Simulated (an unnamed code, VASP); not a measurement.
**Two plane-wave programs on Ir**

The input INCAR:

```
PREC = Accurate ; ENCUT = 520
EDIFF = 1E-7 ; ISMEAR = 0
SIGMA = 0.15 ; LREAL = F
LASPH = T ; NELM = 100
ALGO = Fast ; ISIF = 2
LWAVE = F ; LCHARG = F
GGA = PS ; NBANDS = 16
```

The input KPOINTS:

```
regular mesh
0
Gamma
  18 18 12
```

Contents of POSCAR:

```
Ir
1.0
    2.6413227788      0.0000000000      0.0000000000
   -1.3206613894      2.2874526260      0.0000000000
    0.0000000000      0.0000000000      4.4622900000
Ir
2
Direct
    0.6666666667      0.3333333333      0.7500000000
    0.3333333333      0.6666666667      0.2500000000
```

Input for the unnamed code:

```yaml
crystal:
  lattice:
    - [2.6413227788, 0.0, 0.0]
    - [-1.3206613894, 2.287452626, 0.0]
    - [0.0, 0.0, 4.46229]
  atoms:
    - { symbol: Ir, position: [0.6666666667, 0.3333333333, 0.75] }
    - { symbol: Ir, position: [0.3333333333, 0.6666666667, 0.25] }
basis:
  ecutwfc: 420
kpoints:
  mp_grid: { grid: [18, 18, 12] }
hamiltonian:
  xc: pbesol
scf:
  occupations: { method: gaussian, width: 0.15 }
output:
  forces: true
  stress: true
  eigenvalues: true
  write_density: true
  write_potential: true
  elf: true
  volumetric_format: npy
```

Change from the starting cell: strain -0.040 along x and y, +0.000 along z, atoms carried along.

Alike in both runs: task single point; functional PBEsol; k mesh 18 × 18 × 12; occupations gaussian, width 0.15 eV; no spin polarisation.

|  | VASP | unnamed code |
| --- | --- | --- |
| version | VASP 6.6.1 | unnamed code |
| potentials or method | VASP PAW PBE potentials, release 64 (Ir) | scalar-relativistic, plane waves, PAW |
| plane-wave cutoff (eV) | 520 | 420 |
| valence electrons in the cell | 18 | 34 |

VASP gave:

| Quantity | Value |
| --- | --- |
| gap on the k mesh at the Fermi level (eV) | none |
| pressure (GPa) | 21.7 |
| traceless stress, the component that is largest in VASP (GPa) | -12.89 |

Q: Which values does the unnamed code return?

A: gap on the k mesh at the Fermi level (eV): none; pressure (GPa): 20.3; traceless stress, the component that is largest in VASP (GPa): -12.86.

VASP's potentials were made for PBE, not for PBEsol. A gap of «none» marks a metal or a gap that the smearing closes. The functional is the same, so the differences come from potentials, cutoffs and numerics. VASP's potentials hold 18 valence electrons a cell and the unnamed code's 34, so a difference there can come from the potentials and not from the codes.

Spin-orbit coupling is off throughout.

Cost of the runs:

|  | unnamed code | VASP |
| --- | --- | --- |
| wall time | 9.1 s | not given |
| run on | 1 thread | 1 core |
| processor | Arm Neoverse V1 | Intel Xeon Platinum 8259CL (Skylake/Cascade Lake) |
| launch command | `dft run input.yaml --threads 1 --pin off --max-ram 2560MiB --backend cpu --events-out ev --progress --plain --runs-dir out` | `mpirun -np 1 vasp_std > vasp.out` |

Each run was timed once on a shared host, so it is rough. A time includes anything else that the run computed. The unnamed code was a development build. These times show the scale of the cost.
